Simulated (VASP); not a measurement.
Runs of VASP 6.6.1 on Te. The structure is that of space group Pm-3m (No. 221), or close to it. The cells are those of the table. This isn't the form of Te at room conditions, which is trigonal, of chains.

```csv
task,cell,cutoff (eV),gap on the mesh (eV),pressure (GPa)
relaxation of cell and atoms,"relaxed to 60 GPa from a = 3.060 Å, 1 atom",600,none,59.9
relaxation of cell and atoms,"relaxed to 40 GPa from a = 3.060 Å, 1 atom",600,none,40.0
relaxation of cell and atoms,"relaxed from a = 3.060 Å, 1 atom",600,none,0.0
single point,"a = 2.935 Å, 1 atom",520,none,(a)
single point,"a = 2.822 Å, 1 atom",520,none,40.5
```

Alike in all rows: level PBEsol; potentials or basis VASP PAW PBE potentials, release 64 (Te); no spin polarisation; k mesh 15 × 15 × 15; smearing fermi-dirac 0.05 eV.

Estimate the missing entries.

(a) 20.3.

Caveats: the PAW data sets were made with another functional, which shifts forces and pressure a little; spin-orbit coupling is left out, which moves the levels of the heavy elements; the cell is relaxed towards a set pressure, so the run minimises the enthalpy, not the energy (at least some runs); the cell stands under pressure (at least some runs).

A k mesh can miss the band edges, and the runs leave out spin-orbit coupling on Te.

A gap of «none» marks levels without a gap at the run's occupations.

Wall times: PBEsol single point (2 runs), 10 to 13 s each; PBEsol cell relaxation (3 runs), 19 to 70 s each. They ran on one MPI rank of AMD EPYC 9R45 (Zen 5). Launch command: `mpirun -np 1 vasp_std > vasp.out`. Each time covers all that its run computed. The hosts were shared with other jobs.
